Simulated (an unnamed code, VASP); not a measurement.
Fe3Ge: VASP beside the unnamed code

INCAR

```
  ALGO = Fast
  EDIFF = 1E-6
  ENCUT = 520
  GGA = PS
  ISIF = 2
  ISMEAR = -1
  ISPIN = 2
  LASPH = True
  LCHARG = False
  LMAXMIX = 4
  LORBIT = 11
  LREAL = False
  LWAVE = False
  MAGMOM = 0 3 3 3
  NBANDS = 31
  NELM = 150
  PREC = Accurate
  SIGMA = 0.05
```

Contents of KPOINTS:

```
k-points
0
Gamma
  8 8 8
```

Contents of POSCAR:

```
Fe3Ge
1.0
    0.0000000000      2.8946295970      2.8946295970
    2.8946295970      0.0000000000      2.8946295970
    2.8946295970      2.8946295970      0.0000000000
Ge Fe
1 3
Direct
    0.0000000000      0.0000000000      0.0000000000
    0.7500000000      0.7500000000      0.7500000000
    0.2500000000      0.2500000000      0.2500000000
    0.5000000000      0.5000000000      0.5000000000
```

Contents of input.yaml:

```yaml
crystal:
  lattice:
    - [0.0, 2.894629597, 2.894629597]
    - [2.894629597, 0.0, 2.894629597]
    - [2.894629597, 2.894629597, 0.0]
  atoms:
    - { symbol: Ge, position: [0.0, 0.0, 0.0] }
    - { symbol: Fe, position: [0.75, 0.75, 0.75], spin: 3.0 }
    - { symbol: Fe, position: [0.25, 0.25, 0.25], spin: 3.0 }
    - { symbol: Fe, position: [0.5, 0.5, 0.5], spin: 3.0 }
hamiltonian:
  xc: pbesol
  pseudopotentials: { kind: paw }
magnetization:
  spin_polarized: true
kpoints:
  mp_grid: { grid: [8, 8, 8] }
scf:
  occupations: { method: fermi_dirac, width: 0.05 }
output:
  forces: true
  stress: true
  eigenvalues: true
```

Alike in both runs: task single point; functional PBEsol; k mesh 8 × 8 × 8; occupations fermi-dirac, width 0.05 eV; collinear spin.

```csv
,VASP,unnamed code
version,VASP 6.6.1,unnamed code
potentials or method,"VASP PAW PBE potentials, release 64 (Ge_d, Fe)",unnamed-code PAW
plane-wave cutoff (eV),520,420
valence electrons in the cell,38,62
```

|  | VASP | unnamed code | unnamed code less VASP |
| --- | --- | --- | --- |
| gap on the k mesh at the Fermi level (eV) | none | none | - |
| pressure (GPa) | -13.0 | -13.3 | -0.31 |
| net moment per atom (μB) | 1.49 | 1.48 | -0.003 |
| size of the moment on the site where the two differ most (μB) | 2.54 | 2.57 | +0.025 |

VASP's potentials were made for PBE, not for PBEsol. Site moments also hang on the region over which each program counts them. A gap of «none» marks a metal or a gap that the smearing closes. VASP's potentials hold 38 valence electrons a cell and the unnamed code's 62, so a difference there can come from the potentials and not from the codes.

Run times:

- unnamed code: 5.8 s of wall time on 2 threads of an Arm Neoverse V2, started by `dft run input.yaml --threads 2 --pin off --max-ram 5632MiB --backend cpu --events-out ev --progress --plain --runs-dir out`.

Each run was timed once on a shared host, so it is rough. A time includes anything else that the run computed. The unnamed code was a development build. These times show the scale of the cost.
